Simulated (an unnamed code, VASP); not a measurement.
## Two plane-wave programs on Si2I

```
Si I
1.0
     3.61438    0.00000    0.00000
     0.00000    3.61438    0.00000
     0.00000    0.00000   10.52935
Si I
4 2
Direct
  0.50000 0.00000 0.75530
  0.00000 0.50000 0.24470
  0.50000 0.00000 0.07760
  0.00000 0.50000 0.92240
  0.50000 0.00000 0.36650
  0.00000 0.50000 0.63350
```

Change from the starting cell: species swapped into the Ta2Se type (P4/nmm, No. 129).

Alike in both runs: task relaxation of cell and atoms; functional PBE; k mesh 6 × 6 × 2; occupations gaussian, width 0.1 eV; no spin polarisation.

|  | VASP | unnamed code |
| --- | --- | --- |
| version | VASP 6.6.1 | unnamed code |
| potentials or method | VASP PAW PBE potentials, release 64 (Si, I) | scalar-relativistic, plane waves, PAW |
| plane-wave cutoff (eV) | 600 | 420 |
| valence electrons in the cell | 30 | 50 |

The unnamed code gave:

- gap on the k mesh at the Fermi level, each at its own relaxed structure (eV): none
- relaxed volume (Å³/atom): 25.33
- relaxed length of the cell vector where the two differ most in proportion (Å): 11.726

Q: Which values does VASP return?

A: gap on the k mesh at the Fermi level, each at its own relaxed structure (eV): none; relaxed volume (Å³/atom): 24.63; relaxed length of the cell vector where the two differ most in proportion (Å): 13.203.

A gap of «none» marks a metal or a gap that the smearing closes. One of these differences is far larger than is usual between the two programs; its cause wasn't traced. VASP's potentials hold 30 valence electrons a cell and the unnamed code's 50, so a difference there can come from the potentials and not from the codes.

Neither program's run includes spin-orbit coupling.

Run times:

|  | VASP | unnamed code |
| --- | --- | --- |
| wall time | not given | 62 s |
| run on | 1 core | 1 thread |
| processor | Intel Xeon Platinum 8488C (Sapphire Rapids) | Intel Xeon 6975P-C (Granite Rapids) |
| launch command | `mpirun -np 1 vasp_std > vasp.out` | `dft run input.yaml --threads 1 --pin off --max-ram 2560MiB --backend cpu --events-out ev --progress --plain --runs-dir out` |

Each run was timed once on a shared host, so it is rough. The unnamed code's time covers its whole relaxation, of 19 steps. The unnamed code was a development build.
